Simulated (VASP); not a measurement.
A run of VASP 6.6.1:

INCAR

```
PREC = Accurate
ENCUT = 520
EDIFF = 1E-7
ISMEAR = 0
SIGMA = 0.1
LREAL = F
LASPH = T
NELM = 100
ALGO = Fast
ISIF = 2
LWAVE = F
LCHARG = F
GGA = PE
NBANDS = 36
```

Contents of KPOINTS:

```
regular mesh
0
Gamma
  12 12 10
```

POSCAR

```
Zn3SnO
1.0
    5.4891655888      0.0000000000      0.0000000000
   -2.7445827944      4.7537568455      0.0000000000
    0.0000000000      0.0000000000      4.1823053087
Zn Sn O
3 1 1
Direct
    0.5000000000      0.0000000000      0.5000000000
    0.0000000000      0.5000000000      0.5000000000
    0.5000000000      0.5000000000      0.5000000000
    0.0000000000      0.0000000000      0.5000000000
    0.0000000000      0.0000000000      0.0000000000
```

Potentials or basis: VASP PAW PBE potentials, release 64 (Zn, Sn_d, O).

Command:

```console
$ cat potpaw_PBE.64/Zn/POTCAR potpaw_PBE.64/Sn_d/POTCAR potpaw_PBE.64/O/POTCAR > POTCAR
$ mpirun -np 1 vasp_std > vasp.out
```

Hardware: 1 thread of Oxide Virtual Turin-like Processor, on a shared host.

Task: How long does it take, and how much memory?

Result: Wall time 9.6 min on 1 thread of Oxide Virtual Turin-like Processor (shared host), peak memory 0.49 GiB. Counts: scf iterations 18, k points 114.
